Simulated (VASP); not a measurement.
# RaTe (F-43m) in VASP: single point with PBE

Aim: the single point of RaTe with PBE.

Program: VASP 6.6.1. These are calculated values, not measurements. Logs are shortened: lines on timing, memory, paths and dates and some standing lists are left out, and cuts for length are marked.

### 1 The cell of the first run

The structure is cubic, space group F-43m (No. 216). The conventional cell has a = 8.041 Å, b = 8.041 Å, c = 8.041 Å, α = 90.00°, β = 90.00°, γ = 90.00°. Ra (site symmetry -43m) has 4 Te at 3.48 Å within 4.6 Å. Within 4.6 Å of Te (site symmetry -43m) lie 4 Ra at 3.48 Å.

### 2 Single point, PBE (64.98 Å³/atom)

Input file INCAR:

```
SYSTEM = RaTe
PREC     = Accurate       ! precision mode
ENCUT    = 520            ! plane-wave cutoff, eV
EDIFF    = 1E-7           ! SCF threshold, eV
ISMEAR   = 0              ! smearing method
SIGMA    = 0.05           ! smearing width, eV
LREAL    = .False.        ! projectors in reciprocal space
LASPH    = .True.         ! aspherical terms in the spheres
NELM     = 100            ! most SCF steps
ALGO     = Normal         ! electronic algorithm
ISIF     = 2              ! what is computed and relaxed
LWAVE    = .False.        ! write WAVECAR
LCHARG   = .False.        ! write CHGCAR
GGA      = PE             ! functional
NBANDS   = 15             ! bands
```

Input file KPOINTS:

```
regular mesh
0
Gamma
  8 8 8
  0 0 0
```

Input file POSCAR:

```
RaTe
1.0
    0.0000000000      4.0204061896      4.0204061896
    4.0204061896      0.0000000000      4.0204061896
    4.0204061896      4.0204061896      0.0000000000
Ra Te
1 1
Direct
    0.0000000000      0.0000000000      0.0000000000
    0.2500000000      0.2500000000      0.2500000000
```

Potentials or basis: VASP PAW PBE potentials, release 64 (Ra_sv, Te).

Run with:

```sh
$ cat potpaw_PBE.64/Ra_sv/POTCAR potpaw_PBE.64/Te/POTCAR > POTCAR
$ mpirun -np 1 vasp_std > vasp.out
```

OUTCAR:

```text
SYSTEM = RaTe
   PREC = Accurate
   ENCUT = 520
   EDIFF = 1E-7
   ISMEAR = 0
   LREAL = .False.
   LASPH = .True.
   NELM = 100
   ISIF = 2
   GGA = PE

 ion  position               nearest neighbor table
   1  0.000  0.000  0.000-   2 3.48   2 3.48   2 3.48   2 3.48
   2  0.250  0.250  0.250-   1 3.48   1 3.48   1 3.48   1 3.48

  LATTYP: Found a face centered cubic cell.
 ALAT       =     8.0408123792

  Lattice vectors:

 A1 = (   0.0000000000,   4.0204061896,   4.0204061896)
 A2 = (   4.0204061896,   0.0000000000,   4.0204061896)
 A3 = (   4.0204061896,   4.0204061896,   0.0000000000)

Analysis of symmetry for initial positions (statically):
=====================================================================
 Subroutine PRICEL returns:
 Original cell was already a primitive cell.

 Routine SETGRP: Setting up the symmetry group for a
 face centered cubic supercell.

 Subroutine GETGRP returns: Found 24 space group operations
 (whereof 24 operations were pure point group operations)
 out of a pool of 48 trial point group operations.

The static configuration has the point symmetry T_d .

Analysis of symmetry for dynamics (positions and initial velocities):
=====================================================================
 Subroutine PRICEL returns:
 Original cell was already a primitive cell.

 Routine SETGRP: Setting up the symmetry group for a
 face centered cubic supercell.

 Subroutine GETGRP returns: Found 24 space group operations
 (whereof 24 operations were pure point group operations)
 out of a pool of 48 trial point group operations.

The dynamic configuration has the point symmetry T_d .

 Subroutine INISYM returns: Found 24 space group operations
 (whereof 24 operations are pure point group operations),
 and found     1 'primitive' translations

----------------------------------------------------------------------------------------

                                     Primitive cell

  volume of cell :     129.9690

  direct lattice vectors                    reciprocal lattice vectors
     0.000000000  4.020406190  4.020406190    -0.124365543  0.124365543  0.124365543
     4.020406190  0.000000000  4.020406190     0.124365543 -0.124365543  0.124365543
     4.020406190  4.020406190  0.000000000     0.124365543  0.124365543 -0.124365543

  length of vectors
     5.685712960  5.685712960  5.685712960     0.215407440  0.215407440  0.215407440

  position of ions in fractional coordinates (direct lattice)
     0.000000000  0.000000000  0.000000000
     0.250000000  0.250000000  0.250000000

  ion indices of the primitive-cell ions
   primitive index   ion index
                 1           1
                 2           2

----------------------------------------------------------------------------------------

 KPOINTS: regular mesh

Automatic generation of k-mesh.
 Grid dimensions read from file:
 generate k-points for:    8    8    8

 Generating k-lattice:

  Cartesian coordinates                     Fractional coordinates (reciprocal lattice)
    -0.015545693  0.015545693  0.015545693     0.125000000  0.000000000  0.000000000
     0.015545693 -0.015545693  0.015545693     0.000000000  0.125000000  0.000000000
     0.015545693  0.015545693 -0.015545693     0.000000000  0.000000000  0.125000000

  Length of vectors
     0.026925930  0.026925930  0.026925930

  Shift w.r.t. Gamma in fractional coordinates (k-lattice)
     0.000000000  0.000000000  0.000000000

 Subroutine IBZKPT returns following result:
 ===========================================

 Found     29 irreducible k-points:

 Following reciprocal coordinates:
            Coordinates               Weight
  0.000000  0.000000  0.000000      1.000000
  0.125000  0.000000  0.000000      8.000000
  0.250000  0.000000  0.000000      8.000000
  0.375000  0.000000  0.000000      8.000000
  0.500000  0.000000  0.000000      4.000000
  0.125000  0.125000  0.000000      6.000000
[... 16 lines left out ...]
  0.500000  0.250000  0.125000     48.000000
 -0.375000  0.250000  0.125000     24.000000
 [... further k-points ...]
   k-points           NKPTS =     29   k-points in BZ     NKDIM =     29   number of bands    NBANDS=     15
   number of dos      NEDOS =    301   number of ions     NIONS =      2
   total plane-waves  NPLWV =  74088
   dimension x,y,z NGX =    42 NGY =   42 NGZ =   42
   dimension x,y,z NGXF=    84 NGYF=   84 NGZF=   84
   ions per type =               1   1
   NGX,Y,Z   is equivalent  to a cutoff of  12.28, 12.28, 12.28 a.u.
   NGXF,Y,Z  is equivalent  to a cutoff of  24.56, 24.56, 24.56 a.u.
 SYSTEM =  RaTe
   PREC   = accura    normal or accurate (medium, high low for compatibility)
   ISTART =      0    job   : 0-new  1-cont  2-samecut
   ICHARG =      2    charge: 1-file 2-atom 10-const
   ISPIN  =      1    spin polarized calculation?
   LNONCOLLINEAR =      F non collinear calculations
   LSORBIT =      F    spin-orbit coupling
   LASPH  =      T    aspherical Exc in radial PAW
   ENCUT  =  520.0 eV  38.22 Ry    6.18 a.u.  10.57 10.57 10.57*2*pi/ulx,y,z
   NELM   =    100;   NELMIN=  2; NELMDL= -5     # of ELM steps
   EDIFF  = 0.1E-06   stopping-criterion for ELM
   LREAL  =      F    real-space projection
   EDIFFG = 0.1E-05   stopping-criterion for IOM
   NSW    =      0    number of steps for IOM
   IBRION =     -1    ionic relax: 0-MD 1-quasi-New 2-CG
   NFREE  =      0    steps in history (QN), initial steepest desc. (CG)
   ISIF   =      2    stress and relaxation
   ISYM   =      2    0-nonsym 1-usesym 2-fastsym
   POTIM  = 0.5000    time-step for ionic-motion
   TEBEG  =    0.0;   TEEND  =   0.0 temperature during run
   PSTRESS=    0.0 pullay stress
   NELECT =      16.0000    total number of electrons
   NUPDOWN=      -1.0000    fix difference up-down
   EMIN   =  10.00;   EMAX   =-10.00  energy-range for DOS
   EFERMI =   0.00;   METHOD = LEGACY
   ISMEAR =     0;   SIGMA  =   0.05  broadening in eV -4-tet -1-fermi 0-gaus
   EFERMI_NEDOS =   21; number of points for ismear=-14 and -15
   IALGO  =     38    algorithm
   IMIX   =      4    mixing-type and parameters
     AMIX     =   0.40;   BMIX     =  1.00
     AMIX_MAG =   1.60;   BMIX_MAG =  1.00
  volume/ion in A,a.u.               =      64.98       438.54
  Fermi-wavevector in a.u.,A,eV,Ry     =   0.814395  1.538983  9.023909  0.663239
  Thomas-Fermi vector in A             =   1.924294
   LORBIT       =      0    0 simple, 1 ext, 2 COOP (PROOUT), +10 PAW based schemes
   GGA     = PE    functional components
   LHFCALC =     F    Hartree Fock is set to
   AEXX    =    0.0000 exact exchange contribution
   IVDW    =     0    specifies the selected vdW correction
   LEPSILON=     F    determine dielectric tensor
   LRPA    =     F    only Hartree local field effects (RPA)
 non-spin polarized calculation
 Gauss-broadening in eV      SIGMA  =   0.05
  energy-cutoff  :      520.00
  volume of cell :      129.97
 maximum number of plane-waves:      3523
   NGX = 21   NGY = 21   NGZ = 21

 number of electron      16.0000000 magnetization

 Free energy of the ion-electron system (eV)
  ---------------------------------------------------
  ext. energy  EPLUGINS =         0.00000000
  ---------------------------------------------------
  free energy    TOTEN  =        -7.34300109 eV

  energy without entropy =       -7.34300109  energy(sigma->0) =       -7.34300109

 E-fermi :   0.7683     XC(G=0):  -6.6433

 val. band max:        0.5439394531   @ k =  -0.2500   0.5000   0.2500
 cond. band min:       2.6357421029   @ k =   0.0000   0.0000   0.0000
 fundamental gap:      2.0918026498
 Fermi energy:         0.7682719992

 k-point     1 :       0.0000    0.0000    0.0000
  band No.  band energies     occupation
      1     -28.3617      2.00000
      2     -10.1021      2.00000
      3     -10.1021      2.00000
      4     -10.1021      2.00000
      5      -8.2434      2.00000
      6       0.0773      2.00000
      7       0.0773      2.00000
      8       0.0773      2.00000
      9       2.6357      0.00000
     10       4.9324      0.00000
     11       4.9324      0.00000
     12       6.4789      0.00000
     13       6.4789      0.00000
     14       6.4789      0.00000
     15       8.5059      0.00000

 k-point     2 :       0.1250    0.0000    0.0000
  band No.  band energies     occupation
      1     -28.3615      2.00000
      2     -10.1525      2.00000
      3     -10.1050      2.00000
      4     -10.1050      2.00000
      5      -8.1765      2.00000
      6      -0.0202      2.00000
      7       0.1066      2.00000
      8       0.1066      2.00000
      9       2.9611      0.00000
     10       4.8202      0.00000
     11       4.8202      0.00000
     12       6.3421      0.00000
     13       6.7736      0.00000
     14       6.7736      0.00000
     15       7.5299      0.00000

 k-point     3 :       0.2500    0.0000    0.0000
  band No.  band energies     occupation
      1     -28.3609      2.00000
      2     -10.2618      2.00000
      3     -10.1119      2.00000
      4     -10.1119      2.00000
      5      -8.0284      2.00000
      6      -0.1605      2.00000
      7       0.1753      2.00000
      8       0.1753      2.00000
      9       3.6692      0.00000
     10       4.7300      0.00000
     11       4.7300      0.00000
     12       6.0382      0.00000
     13       6.3891      0.00000
     14       6.9853      0.00000
     15       6.9853      0.00000

 k-point     4 :       0.3750    0.0000    0.0000
  band No.  band energies     occupation
      1     -28.3603      2.00000
      2     -10.3580      2.00000
      3     -10.1188      2.00000
      4     -10.1188      2.00000
      5      -7.8951      2.00000
      6      -0.2087      2.00000
      7       0.2404      2.00000
      8       0.2404      2.00000
      9       4.2428      0.00000
     10       4.8623      0.00000
     11       4.8623      0.00000
     12       5.1013      0.00000
     13       6.3734      0.00000
     14       6.3734      0.00000
     15       6.7835      0.00000
[... 307 lines left out ...]
 k-point    22 :       0.3750    0.2500    0.1250
  band No.  band energies     occupation
      1     -28.3604      2.00000
      2     -10.3162      2.00000
      3     -10.1352      2.00000
      4     -10.1206      2.00000
      5      -7.9224      2.00000
      6      -0.2778      2.00000
      7       0.2440      2.00000
      8       0.2759      2.00000
      9       3.9868      0.00000
     10       4.4081      0.00000
     11       5.1691      0.00000
     12       5.5340      0.00000
     13       6.6050      0.00000
     14       6.9674      0.00000
     15       7.1598      0.00000

 k-point    23 :       0.5000    0.2500    0.1250
  band No.  band energies     occupation
      1     -28.3599      2.00000
      2     -10.3795      2.00000
      3     -10.1504      2.00000
      4     -10.1281      2.00000
      5      -7.8168      2.00000
      6      -0.2473      2.00000
      7       0.2196      2.00000
      8       0.3502      2.00000
      9       4.0227      0.00000
     10       4.5307      0.00000
     11       5.1924      0.00000
     12       5.4333      0.00000
     13       6.3140      0.00000
     14       6.8497      0.00000
     15       7.2417      0.00000

 k-point    24 :      -0.3750    0.2500    0.1250
  band No.  band energies     occupation
      1     -28.3597      2.00000
      2     -10.4043      2.00000
      3     -10.1560      2.00000
      4     -10.1318      2.00000
      5      -7.7747      2.00000
      6      -0.1979      2.00000
      7       0.1804      2.00000
      8       0.3818      2.00000
      9       3.9355      0.00000
     10       4.5809      0.00000
     11       5.1057      0.00000
     12       5.5837      0.00000
     13       6.2779      0.00000
     14       6.6528      0.00000
     15       7.6753      0.00000

 [... further k-points ...]
[... 5 lines left out ...]
  --------------------------------------------------------------------------------------
  -------------------------------------------------------------------------------------
  Total       -0.0054309     -0.0054309     -0.0054309      0.0000000      0.0000000     -0.0000000
  in kB       -0.0669490     -0.0669490     -0.0669490      0.0000000      0.0000000     -0.0000000
  external PRESSURE =      -0.0669490 kB  Pullay stress =       0.0000000 kB

 VOLUME and BASIS-vectors are now :
 -----------------------------------------------------------------------------
  energy-cutoff  :      520.00
  volume of cell :      129.97
      direct lattice vectors                 reciprocal lattice vectors
     0.000000000  4.020406190  4.020406190    -0.124365543  0.124365543  0.124365543
     4.020406190  0.000000000  4.020406190     0.124365543 -0.124365543  0.124365543
     4.020406190  4.020406190  0.000000000     0.124365543  0.124365543 -0.124365543

 POSITION                                       TOTAL-FORCE (eV/Angst)
 -----------------------------------------------------------------------------------
      0.00000      0.00000      0.00000        -0.000000     -0.000000     -0.000000
      2.01020      2.01020      2.01020         0.000000      0.000000      0.000000
 -----------------------------------------------------------------------------------
    total drift:                                0.000000      0.000000      0.000000

  FREE ENERGIE OF THE ION-ELECTRON SYSTEM (eV)
  ---------------------------------------------------
  free  energy   TOTEN  =        -7.3430010921 eV

  energy  without entropy=       -7.3430010921  energy(sigma->0) =       -7.34300109
```

It took 31 s on 1 thread of Intel Xeon 6975P-C (Granite Rapids), shared host; peak memory 0.3 GiB.

Results:

| Property | Result |
| --- | --- |
| Free energy | -7.3430 eV |
| Pressure | 0.0 GPa |
| Band gap on the k mesh | 2.09 eV (least direct gap 2.56 eV) |

Caveat: spin-orbit coupling is left out, which moves the levels of the heavy elements. A k mesh can miss the band edges.
